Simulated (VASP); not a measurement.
Input of a VASP 6.6.1 run:

INCAR

```
PREC = Accurate
ENCUT = 520
EDIFF = 1E-8
ISMEAR = -1
SIGMA = 0.15
LREAL = False
LASPH = True
NELM = 60
ALGO = Normal
ISIF = 2
LWAVE = False
LCHARG = False
GGA = PS
LEFG = True
NBANDS = 29
```

KPOINTS

```
Automatic mesh
0
Gamma
  12 12 12
```

POSCAR

```
Ni3O2
1.0
    2.8548497698      1.6482482830      1.9196006780
   -2.8548497698      1.6482482830      1.9196006780
    0.0000000000     -3.2964965662      1.9196006779
Ni O
3 2
Direct
    0.5000000000     -0.0000014191      1.0000014191
    1.0000014191      0.5000000000     -0.0000014191
   -0.0000014191      1.0000014191      0.5000000000
    0.2771997102      0.2771997102      0.2771997102
    0.7228002898      0.7228002898      0.7228002898
```

Potentials or basis: VASP PAW PBE potentials, release 64 (Ni, O).

Command:

```bash
$ cat potpaw_PBE.64/Ni/POTCAR potpaw_PBE.64/O/POTCAR > POTCAR
$ mpirun -np 1 vasp_std > vasp.out
```

Question: Predict the band gap on the k mesh.

Answer: Zero (band 21 reaches 6.82 eV, above the bottom of band 22 at 5.93 eV).

Question: Estimate the largest force.

Answer: 0.050 eV/Å.

Question: What does it give for the pressure?

Answer: 0.6 GPa.

Stress tensor (GPa, compression positive):
```
0.83 0.00 0.00
0.00 0.83 0.00
0.00 0.00 0.10
```

Caveat: without QUAD_EFG the Cq values of the log hold for a quadrupole moment of 1 mb, not for the nuclei; the PAW data sets were made with another functional, which shifts forces and pressure a little; the run has no spin polarisation. Spin polarisation is off, so any magnetic state and its effect on volume and gap are missing.

Run time: the VASP run behind this (5 atoms in its input) took 8.1 min of wall time on one MPI rank of AMD EPYC 7R13. The host was shared with other jobs.
